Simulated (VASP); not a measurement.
# VMo2Se4 (C2/m) in VASP: notebook, part 2 of 2

VASP 6.6.1.

### 3 Single point, PBE

INCAR reads:

```
SYSTEM = VMo2Se4
ALGO = Normal
EDIFF = 1E-6
ENCUT = 520
GGA = PE
ISIF = 2
ISMEAR = 0
LASPH = .TRUE.
LCHARG = .TRUE.
LELF = .TRUE.
LREAL = .FALSE.
LVHAR = .TRUE.
LWAVE = .FALSE.
NBANDS = 42
NELM = 100
PREC = Accurate
SIGMA = 0.001
```

KPOINTS reads:

```
k-points
0
G
  6 3 6
  0 0 0
```

POSCAR reads:

```
VMo2Se4
1.0
    0.0000000000      3.4092270000      0.0000000000
    6.2674570000      0.0000000000      0.0000000000
   -2.8216410000      1.7046130000     -6.1394320000
Se V Mo
4 1 2
Direct
    0.3675000000      0.9726000000      0.2650000000
    0.6325000000      0.0274000000      0.7350000000
    0.8938000000      0.4493000000      0.2124000000
    0.1062000000      0.5507000000      0.7876000000
    0.0000000000      0.0000000000      0.0000000000
    0.2561000000      0.6904000000      0.4878000000
    0.7439000000      0.3096000000      0.5122000000
```

Potentials or basis: VASP PAW PBE potentials, release 64 (Se, V_sv, Mo_sv).

Launch:

```console
> cat potpaw_PBE.64/Se/POTCAR potpaw_PBE.64/V_sv/POTCAR potpaw_PBE.64/Mo_sv/POTCAR > POTCAR
> mpirun -np 1 vasp_std > vasp.out
```

OUTCAR:

```text
SYSTEM = VMo2Se4
   EDIFF = 1E-6
   ENCUT = 520
   GGA = PE
   ISIF = 2
   ISMEAR = 0
   LASPH = .TRUE.
   LREAL = .FALSE.
   NELM = 100
   PREC = Accurate

 ion  position               nearest neighbor table
   1  0.367  0.973  0.265-   5 2.53   5 2.53   7 2.69   7 2.69   6 2.76
   2  0.633  0.027  0.735-   5 2.53   5 2.53   6 2.69   6 2.69   7 2.76
   3  0.894  0.449  0.212-   6 2.51   6 2.51   7 2.52   5 2.57
   4  0.106  0.551  0.788-   7 2.51   7 2.51   6 2.52   5 2.57
   5  0.000  0.000  0.000-   1 2.53   2 2.53   2 2.53   1 2.53   4 2.57   3 2.57   6 3.18   7 3.18

   6  0.256  0.690  0.488-   3 2.51   3 2.51   4 2.52   2 2.69   2 2.69   1 2.76   7 2.99   7 2.99
                             5 3.18
   7  0.744  0.310  0.512-   4 2.51   4 2.51   3 2.52   1 2.69   1 2.69   2 2.76   6 2.99   6 2.99
                             5 3.18

  LATTYP: Found a base centered monoclinic cell.
 ALAT       =    13.5135906724
 B/A-ratio  =     0.2522813575
 C/A-ratio  =     0.4637891699
 COS(beta)  =    -0.4176004836

  Lattice vectors:

 A1 = (  -2.8216410000,  -1.7046140000,  -6.1394320000)
 A2 = (  -2.8216410000,   1.7046130000,  -6.1394320000)
 A3 = (   6.2674570000,   0.0000000000,   0.0000000000)

Analysis of symmetry for initial positions (statically):
=====================================================================
 Subroutine PRICEL returns:
 Original cell was already a primitive cell.

 Routine SETGRP: Setting up the symmetry group for a
 base centered monoclinic supercell.

 Subroutine GETGRP returns: Found  4 space group operations
 (whereof  4 operations were pure point group operations)
 out of a pool of  4 trial point group operations.

The static configuration has the point symmetry C_2h.

Analysis of symmetry for dynamics (positions and initial velocities):
=====================================================================
 Subroutine PRICEL returns:
 Original cell was already a primitive cell.

[... 136 lines left out ...]
     AMIX     =   0.40;   BMIX     =  1.00
     AMIX_MAG =   1.60;   BMIX_MAG =  1.00
  volume/ion in A,a.u.               =      18.74       126.47
  Fermi-wavevector in a.u.,A,eV,Ry     =   1.295450  2.448046 22.833185  1.678192
  Thomas-Fermi vector in A             =   2.426969
   LORBIT       =      0    0 simple, 1 ext, 2 COOP (PROOUT), +10 PAW based schemes
   GGA     = PE    functional components
   LHFCALC =     F    Hartree Fock is set to
   AEXX    =    0.0000 exact exchange contribution
   IVDW    =     0    specifies the selected vdW correction
   LEPSILON=     F    determine dielectric tensor
   LRPA    =     F    only Hartree local field effects (RPA)
 non-spin polarized calculation
 Gauss-broadening in eV      SIGMA  =   0.00
  energy-cutoff  :      520.00
  volume of cell :      131.18
 maximum number of plane-waves:      3555
 NGX is ok and might be reduce to    28
   NGX = 13   NGY = 23   NGZ = 25

 number of electron      64.9999995 magnetization

 Free energy of the ion-electron system (eV)
  ---------------------------------------------------
  ext. energy  EPLUGINS =         0.00000000
  ---------------------------------------------------
  free energy    TOTEN  =       -48.04682207 eV

  energy without entropy =      -48.04678296  energy(sigma->0) =      -48.04680251

 E-fermi :   7.7518     XC(G=0): -11.1326

 val. band max:        7.7514998700   @ k =   0.3333   0.0000   0.0000
 cond. band min:       7.7520147973   @ k =  -0.1667   0.3333   0.0000
 fundamental gap:      0.0005149273
 Fermi energy:         7.7517573337

 k-point     1 :       0.0000    0.0000    0.0000
  band No.  band energies     occupation
      1     -56.7893      2.00000
      2     -53.6739      2.00000
      3     -53.6342      2.00000
      4     -30.7034      2.00000
      5     -30.7033      2.00000
      6     -30.5766      2.00000
[... 1069 lines left out ...]
     41      10.3388      0.00000
     42      10.7013      0.00000

 [... further k-points ...]
[... 5 lines left out ...]
  --------------------------------------------------------------------------------------
  -------------------------------------------------------------------------------------
  Total       -1.4857867     -3.4972402     -0.2562135     -0.0000000     -0.0000000     -0.4377940
  in kB      -18.1464453    -42.7130482     -3.1292274     -0.0000004     -0.0000003     -5.3469357
  external PRESSURE =     -21.3295736 kB  Pullay stress =       0.0000000 kB

 VOLUME and BASIS-vectors are now :
 -----------------------------------------------------------------------------
  energy-cutoff  :      520.00
  volume of cell :      131.18
      direct lattice vectors                 reciprocal lattice vectors
     0.000000000  3.409227000  0.000000000     0.000000000  0.293321624  0.081440735
     6.267457000  0.000000000  0.000000000     0.159554346  0.000000000 -0.073330087
    -2.821641000  1.704613000 -6.139432000     0.000000000  0.000000000 -0.162881517

 POSITION                                       TOTAL-FORCE (eV/Angst)
 -----------------------------------------------------------------------------------
      5.34799      1.70461     -1.62695        -0.444803     -0.000000     -0.257623
     -1.90218      3.40923     -4.51248         0.444803      0.000000      0.257623
      2.21665      3.40923     -1.30402        -0.314049      0.000000      0.341747
      1.22916      1.70461     -4.83542         0.314049     -0.000000     -0.341747
      0.00000      0.00000      0.00000         0.000000     -0.000000      0.000000
      2.95066      1.70461     -2.99481        -0.791460     -0.000000     -0.227233
      0.49516      3.40923     -3.14462         0.791460      0.000000      0.227233
 -----------------------------------------------------------------------------------
    total drift:                               -0.000000      0.000000     -0.000000

  FREE ENERGIE OF THE ION-ELECTRON SYSTEM (eV)
  ---------------------------------------------------
  free  energy   TOTEN  =       -48.0468220700 eV

  energy  without entropy=      -48.0467829587  energy(sigma->0) =      -48.04680251
```

It took 6.3 min on 1 thread of Oxide Virtual Turin-like, shared host; peak memory 0.32 GiB.

Results:

| Property | Result |
| --- | --- |
| Free energy | -48.0468 eV |
| Pressure | -2.1 GPa |
| Largest force | 0.823 eV/Å |

Forces in eV/Å, atoms in the order of the input:
```
Se  -0.445  0.000 -0.258
Se   0.445  0.000  0.258
Se  -0.314  0.000  0.342
Se   0.314  0.000 -0.342
V    0.000  0.000  0.000
Mo  -0.791  0.000 -0.227
Mo   0.791  0.000  0.227
```

Stress tensor (GPa, compression positive):
```
-1.81  0.00 -0.53
 0.00 -4.27  0.00
-0.53  0.00 -0.31
```

Caveat: the k points lie up to 0.37 Å⁻¹ apart; the run has no spin polarisation. With open d or f shells a metallic result of PBE can be an artefact of self-interaction; +U or a hybrid may open a gap.
